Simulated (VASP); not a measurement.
Al3Pd: single point with r2SCAN

Crystal: Al3Pd.

```xyz
4
Lattice="3.8936 0.0000 0.0000 0.0000 3.8936 0.0000 0.0000 0.0000 3.8936" Properties=species:S:1:pos:R:3 pbc="T T T"
Pd    0.0000    0.0000    0.0000
Al    1.9468    1.9468    0.0000
Al    1.9468    0.0000    1.9468
Al    0.0000    1.9468    1.9468
```

| Quantity | Value |
| --- | --- |
| Program | VASP 6.6.1 |
| Task | single point |
| Functional | r2SCAN |
| Potentials or basis | VASP PAW PBE potentials, release 64 (Pd, Al) |
| Cutoff | 550 eV |
| k mesh | 7 × 7 × 7 |
| Occupations | fermi-dirac, width 0.05 eV |
| Spin | no spin polarisation |

| Property | Result |
| --- | --- |
| Pressure | 3.0 GPa |
| Band gap on the k mesh | zero (an odd number of electrons rules out a gap without spin polarisation) |

Levels at points of the mesh, in eV from the Fermi level:
```csv
k point,band 7,band 8,band 9,band 10,band 11,band 12
"(0.00, 0.00, 0.00)",-2.64,-2.64,-2.64,-0.14,2.20,2.20
```

It took 93 s on 1 thread of Intel Xeon 8481C (shared host), peak memory 0.18 GiB.

Caveat: the PAW data sets were made with another functional, which shifts forces and pressure a little.
